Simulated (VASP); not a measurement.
A run of VASP 6.6.1:

The input INCAR:

```
SYSTEM = NaF
ALGO     = Normal         ! electronic algorithm
EDIFF    = 1E-6           ! SCF threshold, eV
ENCUT    = 600            ! plane-wave cutoff, eV
GGA      = CA             ! functional
GGA_COMPAT= .FALSE.      
ISIF     = 2              ! what is computed and relaxed
ISMEAR   = -1             ! smearing method
LASPH    = .TRUE.         ! aspherical terms in the spheres
LCHARG   = .FALSE.        ! write CHGCAR
LREAL    = .FALSE.        ! projectors in reciprocal space
LWAVE    = .FALSE.        ! write WAVECAR
NBANDS   = 14             ! bands
NELM     = 120            ! most SCF steps
PREC     = Accurate       ! precision mode
SIGMA    = 0.08           ! smearing width, eV
```

KPOINTS

```
k-points
0
G
  16 16 16
  0 0 0
```

File POSCAR:

```
NaF
1.0
    0.0000000000      2.2517789485      2.2517789485
    2.2517789485      0.0000000000      2.2517789485
    2.2517789485      2.2517789485      0.0000000000
Na F
1 1
Direct
    0.0000000000      0.0000000000      0.0000000000
    0.5000000000      0.5000000000      0.5000000000
```

Potentials or basis: VASP PAW LDA potentials, release 64 (Na_pv, F).

Command:

```console
$ cat potpaw_LDA.64/Na_pv/POTCAR potpaw_LDA.64/F/POTCAR > POTCAR
$ mpirun -np 1 vasp_std > vasp.out
```

Hardware: 1 thread of Intel Xeon 8259CL, with other jobs on the host.

Q: Estimate the wall time of this run.

A: It took 90 s on 1 thread of Intel Xeon 8259CL, on a shared host, peak memory 0.17 GiB. Counts: scf iterations 12, k points 145.
